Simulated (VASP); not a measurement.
## InAs: single point with r2SCAN

Crystal: InAs.

```xyz
2
Lattice="-0.0806 3.0504 3.0504 3.0504 -0.0806 3.0504 3.0504 3.0504 -0.0806" Properties=species:S:1:pos:R:3 pbc="T T T"
In   -0.0129   -0.0129   -0.0129
As    1.5180    1.5180    1.5180
```

This cell differs from its parent crystal: epitaxial 111 strain +2.5%.

```json
{
  "Program": "VASP 6.6.1",
  "Task": "single point",
  "Functional": "r2SCAN",
  "Potentials or basis": "VASP PAW PBE potentials, release 64 (In_d, As_d)",
  "Cutoff": "560 eV",
  "k mesh": "8 × 8 × 8",
  "Occupations": "fermi-dirac, width 0.02 eV",
  "Spin": "no spin polarisation",
  "Dipole correction": "no",
  "Further INCAR settings": "ALGO = Normal; EDIFF = 1e-06; NBANDS = 21"
}
```

```yaml
Pressure: -1.8 GPa
Largest_force: 0.009 eV/Å
Band_gap_on_the_k_mesh: 0.22 eV (least direct gap 0.25 eV)
```

Forces in eV/Å, atoms in the order of the input:
```
In   0.005  0.005  0.005
As  -0.005 -0.005 -0.005
```

Stress tensor (GPa, compression positive):
```
-1.83  0.91  0.91
 0.91 -1.83  0.91
 0.91  0.91 -1.83
```

Levels at points of the mesh, in eV from the valence-band top:
| k point | band 12 | band 13 | band 14 | band 15 | band 16 | band 17 |
| --- | --- | --- | --- | --- | --- | --- |
| (0.00, 0.00, 0.00) | -0.12 | -0.03 | -0.03 | 0.22 | 4.17 | 4.17 |
| (0.50, 0.00, 0.00) | -5.53 | -0.89 | -0.75 | 1.31 | 5.08 | 5.16 |
| (0.50, 0.50, 0.00) | -5.60 | -2.25 | -2.00 | 1.89 | 2.46 | 9.10 |
| (0.50, 0.50, 0.50) | -5.41 | -1.02 | -1.02 | 0.89 | 4.87 | 4.87 |

Run time: 5.3 min on 1 thread of AMD EPYC 7R43 64-Core Processor (Zen 3) (shared host), peak memory 0.24 GiB.

Caveat: the cell differs from its parent crystal (epitaxial 111 strain +2.5%); semilocal functionals underestimate gaps, and a narrow one can read as zero; the PAW data sets were made with another functional, which shifts forces and pressure a little; spin-orbit coupling is left out, which moves the levels of the heavy elements. A k mesh can miss the band edges.
